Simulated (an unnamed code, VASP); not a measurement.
## One calculation of RuBr2, two programs

```
Ru Br
1.0
     3.74423    0.00000    0.00000
    -1.87211    3.24260    0.00000
     0.00000    0.00000   30.20011
Ru Br
1 2
Direct
  0.00000 0.00000 0.29801
  0.33333 0.66667 0.34240
  0.66667 0.33333 0.25363
```

Alike in both runs: task single point; functional PBE; k mesh 12 × 12 × 1; no spin polarisation.

|  | VASP | unnamed code |
| --- | --- | --- |
| version | VASP 6.6.1 | unnamed code |
| potentials or method | VASP PAW PBE potentials, release 64 (Ru_pv, Br) | plane waves, PAW |
| plane-wave cutoff (eV) | 520 | 420 |
| occupations | gaussian, width 0.01 eV | fixed |
| valence electrons in the cell | 28 | 30 |

VASP gave:

* gap on the k mesh at the Fermi level (eV): 1.09
* rms of the force components (eV/Å): 0.046

Question: What did the unnamed code give for the same quantities?

Answer: gap on the k mesh at the Fermi level (eV): 1.09; rms of the force components (eV/Å): 0.049.

Atom by atom the forces differ by 0.003 eV/Å (rms over components). VASP's potentials hold 28 valence electrons a cell and the unnamed code's 30, so a difference there can come from the potentials and not from the codes.

Cost of the runs:

|  | VASP | unnamed code |
| --- | --- | --- |
| wall time | not given | 6 s |
| run on | 1 core | 2 threads |
| processor | virtual AMD Turin | Arm Neoverse V2 |
| launch command | `mpirun -np 1 vasp_std > vasp.out` | `dft run input.yaml --threads 2 --pin off --max-ram 2764MiB --backend cpu --events-out ev --progress --plain --runs-dir out` |

Each run was timed once on a host shared with other jobs, which can slow it. A time includes anything else that the run computed. The unnamed code was a development build.
